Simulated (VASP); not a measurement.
# SiC in VASP: single point with PBEsol+D4

Aim: the single point of SiC with PBEsol+D4.

All numbers are computed with VASP 6.6.1; they aren't measurements. Logs are shortened: lines on timing, memory, paths and dates and some standing lists are left out, and cuts for length are marked.

**1. The cell of the first run**

The cell holds a slab with vacuum, 8 atoms: a = 6.190 Å, b = 6.190 Å, c = 21.820 Å, α = 90.00°, β = 90.00°, γ = 120.00°.

**2. Single point, PBEsol+D4**

INCAR

```
PREC     = Accurate       # precision mode
ENCUT    = 520            # plane-wave cutoff, eV
EDIFF    = 1E-6           # SCF threshold, eV
ISMEAR   = 0              # smearing method
SIGMA    = 0.04           # smearing width, eV
LREAL    = False          # projectors in reciprocal space
LASPH    = True           # aspherical terms in the spheres
NELM     = 120            # most SCF steps
ALGO     = Normal         # electronic algorithm
ISIF     = 2              # what is computed and relaxed
LWAVE    = False          # write WAVECAR
LCHARG   = False          # write CHGCAR
LDIPOL   = True         
IDIPOL   = 3            
DIPOL    = 0.5 0.5 0.662
GGA      = PS             # functional
IVDW     = 13             # dispersion correction
NBANDS   = 26             # bands
GGA_COMPAT= False        
NELMDL   = -8
```

KPOINTS

```
Automatic mesh
0
Gamma
  6 6 1
```

POSCAR

```
SiC
1.0
    0.0000000000      6.1898564574      0.0000000000
   -5.3605729379     -3.0949282287      0.0000000000
    0.0000000000      0.0000000000     21.8200000000
Si C
4 4
Direct
    0.1666666667      0.3333333333      0.6612379426
    0.1649371956      0.8323411391      0.6612144288
    0.6657572673      0.3332507712      0.6622441364
    0.6656818637      0.8340797841      0.6612110956
    0.3324395871      0.1652839398      0.6626936558
    0.3324318243      0.6665823902      0.6615311968
    0.8337227297      0.1679048174      0.6626926833
    0.8311129977      0.6665651574      0.6626627629
```

Potentials or basis: VASP PAW PBE potentials, release 64 (Si, C).

The run is started by

```sh
$ cat potpaw_PBE.64/Si/POTCAR potpaw_PBE.64/C/POTCAR > POTCAR
$ mpirun -np 1 vasp_std > vasp.out
```

OUTCAR:

```text
PREC = Accurate
   ENCUT = 520
   EDIFF = 1E-6
   ISMEAR = 0
   LREAL = False
   LASPH = True
   NELM = 120
   ISIF = 2
   GGA = PS
   IVDW = 13
   NELMDL = -8

 ion  position               nearest neighbor table
   1  0.167  0.333  0.661-   7 1.79   6 1.79   5 1.79   3 3.09   2 3.09   4 3.09   4 3.10   2 3.10
                             3 3.10
   2  0.165  0.832  0.661-   5 1.79   6 1.79   8 1.79   3 3.09   1 3.09   4 3.09   4 3.10   1 3.10
                             3 3.10
   3  0.666  0.333  0.662-   7 1.79   8 1.79   5 1.79   1 3.09   4 3.09   2 3.09   2 3.10   4 3.10
                             1 3.10
   4  0.666  0.834  0.661-   8 1.79   6 1.79   7 1.79   3 3.09   2 3.09   1 3.09   1 3.10   2 3.10
                             3 3.10
   5  0.332  0.165  0.663-   2 1.79   3 1.79   1 1.79
   6  0.332  0.667  0.662-   1 1.79   4 1.79   2 1.79
   7  0.834  0.168  0.663-   1 1.79   3 1.79   4 1.79
   8  0.831  0.667  0.663-   4 1.79   3 1.79   2 1.79

  LATTYP: Found a hexagonal cell.
 ALAT       =     6.1898564574
 C/A-ratio  =     3.5251221333

  Lattice vectors:

 A1 = (   0.0000000000,   6.1898564574,   0.0000000000)
 A2 = (  -5.3605729379,  -3.0949282287,   0.0000000000)
 A3 = (   0.0000000000,   0.0000000000,  21.8200000000)

Analysis of symmetry for initial positions (statically):
=====================================================================
 Subroutine PRICEL returns:
 Original cell was already a primitive cell.

 Routine SETGRP: Setting up the symmetry group for a
 hexagonal supercell.

 Subroutine GETGRP returns: Found  1 space group operations
 (whereof  1 operations were pure point group operations)
 out of a pool of 24 trial point group operations.

The static configuration has the point symmetry C_1 .

Analysis of symmetry for dynamics (positions and initial velocities):
=====================================================================
 Subroutine PRICEL returns:
 Original cell was already a primitive cell.

 Routine SETGRP: Setting up the symmetry group for a
 hexagonal supercell.

 Subroutine GETGRP returns: Found  1 space group operations
 (whereof  1 operations were pure point group operations)
 out of a pool of 24 trial point group operations.

The dynamic configuration has the point symmetry C_1 .

 Subroutine INISYM returns: Found  1 space group operations
 (whereof  1 operations are pure point group operations),
 and found     1 'primitive' translations

----------------------------------------------------------------------------------------

                                     Primitive cell

  volume of cell :     724.0133

  direct lattice vectors                    reciprocal lattice vectors
[... 114 lines left out ...]
     AMIX_MAG =   1.60;   BMIX_MAG =  1.00
  volume/ion in A,a.u.               =      90.50       610.74
  Fermi-wavevector in a.u.,A,eV,Ry     =   0.578819  1.093809  4.558377  0.335031
  Thomas-Fermi vector in A             =   1.622278
   LORBIT       =      0    0 simple, 1 ext, 2 COOP (PROOUT), +10 PAW based schemes
   GGA     = PS    functional components
   LHFCALC =     F    Hartree Fock is set to
   AEXX    =    0.0000 exact exchange contribution
   IVDW    =    13    specifies the selected vdW correction
   LEPSILON=     F    determine dielectric tensor
   LRPA    =     F    only Hartree local field effects (RPA)
 non-spin polarized calculation
 Gauss-broadening in eV      SIGMA  =   0.04
  energy-cutoff  :      520.00
  volume of cell :      724.01
 maximum number of plane-waves:     19569
 NGX is ok and might be reduce to    48
   NGX = 23   NGY = 23   NGZ = 81

 dipolmoment           0.000000      0.000000     -0.000001 electrons x Angstroem

 number of electron      32.0000000 magnetization

 dipolmoment           0.000000      0.000000      0.018656 electrons x Angstroem

 Free energy of the ion-electron system (eV)
  ---------------------------------------------------
  ext. energy  EPLUGINS =         0.00000000
  ---------------------------------------------------
  free energy    TOTEN  =       -58.78300919 eV

  energy without entropy =      -58.78300919  energy(sigma->0) =      -58.78300919

 E-fermi :  -3.4233     XC(G=0):  -1.9878

 val. band max:       -3.5950313443   @ k =   0.3333   0.3333   0.0000
 cond. band min:      -1.0964885788   @ k =   0.0000   0.0000   0.0000
 fundamental gap:      2.4985427655
 Fermi energy:        -3.4233418939

 k-point     1 :       0.0000    0.0000    0.0000
  band No.  band energies     occupation
      1     -17.2566      2.00000
      2     -14.2808      2.00000
      3     -14.2744      2.00000
      4     -14.2743      2.00000
      5     -11.4863      2.00000
      6     -11.4863      2.00000
[... 569 lines left out ...]
     25       2.8626      0.00000
     26       2.8657      0.00000

------------------------ aborting loop because EDIFF is reached ----------------------------------------

 vacuum level on the upper side and lower side of the slab       (xc-potential included)         0.041        -0.058

  DFT-D4 for vdW energy calculation

  Edisp (eV):   -0.57048

  FORCE on cell =-STRESS in cart. coord.  units (eV):
  Direction    XX          YY          ZZ          XY          YZ          ZX
  --------------------------------------------------------------------------------------
  -------------------------------------------------------------------------------------
  Total       0.23454     0.23484    -0.03657     0.00013    -0.00003     0.00003
  in kB       0.51903     0.51968    -0.08093     0.00030    -0.00006     0.00006
  external pressure =        0.32 kB  Pullay stress =        0.00 kB

 VOLUME and BASIS-vectors are now :
 -----------------------------------------------------------------------------
  energy-cutoff  :      520.00
  volume of cell :      724.01
      direct lattice vectors                 reciprocal lattice vectors
     0.000000000  6.189856457  0.000000000    -0.093273612  0.161554635  0.000000000
    -5.360572938 -3.094928229  0.000000000    -0.186547224  0.000000000  0.000000000
     0.000000000  0.000000000 21.820000000     0.000000000  0.000000000  0.045829514

 POSITION                                       TOTAL-FORCE (eV/Angst)
 -----------------------------------------------------------------------------------
     -1.78686      0.00000     14.42821         0.027099      0.040973      0.142343
     -4.46183     -1.55510     14.42770         0.022018     -0.043784      0.144944
     -1.78642      3.08955     14.45017        -0.000011     -0.000417      0.024733
     -4.47115      1.53906     14.42763        -0.049023      0.003078      0.145472
     -0.88602      1.54621     14.45998        -0.101357     -0.069235     -0.122194
     -3.57326     -0.00532     14.43461        -0.000434     -0.000527     -0.091610
     -0.90007      4.64097     14.45995         0.111723     -0.052466     -0.122285
     -3.57317      3.08150     14.45930        -0.010015      0.122380     -0.121403
 -----------------------------------------------------------------------------------
    total drift:                               -0.000008      0.000067      0.000232

  FREE ENERGIE OF THE ION-ELECTRON SYSTEM (eV)
  ---------------------------------------------------
  free  energy   TOTEN  =       -59.3534877887 eV

  energy  without entropy=      -59.3534877887  energy(sigma->0) =      -59.35348779

 vacuum level on the upper side and lower side of the slab         1.558         1.456
```

OSZICAR:

```text
N       E                     dE             d eps       ncg     rms          rms(c)
DAV:   1     0.243109001338E+03    0.24311E+03   -0.94026E+03  1064   0.825E+02
DAV:   2    -0.149841201060E+02   -0.25809E+03   -0.24225E+03  1660   0.174E+02
DAV:   3    -0.668406930164E+02   -0.51857E+02   -0.51012E+02  1524   0.817E+01
DAV:   4    -0.697020129977E+02   -0.28613E+01   -0.28495E+01  1316   0.238E+01
[... 17 lines left out ...]
DAV:  22    -0.587829857388E+02   -0.32150E-04   -0.81381E-07  1056   0.304E-03    0.749E-04
DAV:  23    -0.587830036447E+02   -0.17906E-04   -0.52140E-07   948   0.198E-03    0.634E-04
DAV:  24    -0.587830077868E+02   -0.41420E-05   -0.13855E-07   956   0.102E-03    0.372E-04
DAV:  25    -0.587830090315E+02   -0.12447E-05   -0.34617E-08   912   0.529E-04    0.819E-05
DAV:  26    -0.587830091946E+02   -0.16312E-06   -0.69829E-09   996   0.319E-04
   1 F= -.59353488E+02 E0= -.59353488E+02  d E =-.125048E-10
```

stdout:

```text
POSCAR found type information on POSCAR SiC
 POSCAR found :  2 types and       8 ions
 scaLAPACK will be used
 -----------------------------------------------------------------------------
|                                                                             |
|                                                                             |
|     You enforced a specific xc type in the INCAR file but a different       |
|     I HOPE YOU KNOW WHAT YOU ARE DOING!                                     |
|                                                                             |
 -----------------------------------------------------------------------------

 LDA part: xc-table for (Slater+PW92), standard interpolation
 POSCAR, INCAR and KPOINTS ok, starting setup
 FFT: planning ... GRIDC
 FFT: planning ... GRID_SOFT
 FFT: planning ... GRID
 WAVECAR not read
 entering main loop
```

Wall time 9.4 min (1 thread of Oxide Virtual Turin-like, shared host); peak memory 0.89 GiB.

What came out:

```yaml
Free_energy: -59.3535 eV
Largest_force: 0.174 eV/Å
Band_gap_on_the_k_mesh: 2.50 eV
Dispersion_energy_per_atom: -0.071 eV
```

Forces on the atoms (eV/Å):
```
Si   0.027  0.041  0.142
Si   0.022 -0.044  0.145
Si   0.000  0.000  0.025
Si  -0.049  0.003  0.145
C   -0.101 -0.069 -0.122
C    0.000 -0.001 -0.092
C    0.112 -0.052 -0.122
C   -0.010  0.122 -0.121
```

Caveat: the PAW data sets were made with another functional, which shifts forces and pressure a little.
